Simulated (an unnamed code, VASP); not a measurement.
**Two plane-wave programs on Sr3Zn**

```
Sr Zn
1.0
     5.49406    0.00000    0.00000
     0.00000    5.49406    0.00000
     0.00000    0.00000    5.49406
Sr Zn
3 1
Direct
  0.50000 0.00000 0.50000
  0.50000 0.50000 0.00000
  0.00000 0.50000 0.50000
  0.00000 0.00000 0.00000
```

Alike in both runs: functional PBE; k mesh 8 × 8 × 8; occupations gaussian, width 0.1 eV; no spin polarisation.

The unnamed code relaxed the structure, and its values are those at the end. VASP's run is a single point on that final structure, the one shown.

|  | VASP | unnamed code |
| --- | --- | --- |
| version | VASP 6.6.1 | unnamed code |
| potentials or method | VASP PAW PBE potentials, release 64 (Sr_sv, Zn) | scalar-relativistic, plane waves, PAW |
| plane-wave cutoff (eV) | 520 | 420 |
| valence electrons in the cell | 42 | 42 |

|  | VASP | unnamed code | unnamed code less VASP |
| --- | --- | --- | --- |
| gap on the k mesh at the Fermi level (eV) | none | none | - |
| pressure (GPa) | 0.0 | 0.0 | -0.02 |

A gap of «none» marks a metal or a gap that the smearing closes.

How long it took:

|  | unnamed code | VASP |
| --- | --- | --- |
| wall time | 11 s | not given |
| run on | 1 thread | 1 core |
| processor | AMD EPYC 9B45 (Zen 5) | AMD EPYC 9R45 (Zen 5) |
| launch command | `dft run input.yaml --threads 1 --pin off --max-ram 2560MiB --backend cpu --events-out ev --progress --plain --runs-dir out` | `mpirun -np 1 vasp_std > vasp.out` |

Each run was timed once on a shared host, so it is rough. The unnamed code's time covers its whole relaxation, of 4 steps. The unnamed code was a development build. These times show the scale of the cost.
